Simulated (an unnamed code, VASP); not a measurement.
**One calculation of Re, two programs**

```xyz
3
Lattice="4.3187 0.0000 0.0000 -2.1594 3.7401 0.0000 0.0000 0.0000 2.7038" Properties=species:S:1:pos:R:3 pbc="T T T"
Re    0.0000    0.0000    0.0000
Re    0.0000    2.4934    1.3519
Re    2.1594    1.2467    1.3519
```

Alike in both runs: functional LDA; k mesh 8 × 8 × 12; occupations fermi-dirac, width 0.1 eV; no spin polarisation.

The unnamed code relaxed the structure, and its values are those at the end. VASP's run is a single point on that final structure, the one shown.

|  | VASP | unnamed code |
| --- | --- | --- |
| version | VASP 6.6.1 | unnamed code |
| potentials or method | VASP PAW LDA potentials, release 64 (Re) | plane waves (420 eV) with PAW, scalar-relativistic |
| plane-wave cutoff (eV) | 520 | 420 |
| valence electrons in the cell | 21 | 45 |

```csv
,VASP,unnamed code,unnamed code less VASP
pressure (GPa),1.1,0.0,-1.11
```

The unnamed code warns that its potentials were made for another functional, while VASP's fit it. LDA's correlation is that of Perdew and Zunger in VASP and of Perdew and Wang (1992) in the unnamed code. VASP's potentials hold 21 valence electrons a cell and the unnamed code's 45, so a difference there can come from the potentials and not from the codes.

Spin-orbit coupling is off throughout.

Cost of the runs:

|  | unnamed code | VASP |
| --- | --- | --- |
| wall time | 15 s | not given |
| run on | 2 threads | 1 core |
| processor | Arm Neoverse V1 | Intel Xeon 8481C |
| launch command | not recorded | `mpirun -np 1 vasp_std > vasp.out` |

Each time is that of a single run on a shared host, so it is rough. The unnamed code's time covers its whole relaxation, of 6 steps. The unnamed code was a development build. These times show the scale of the cost.
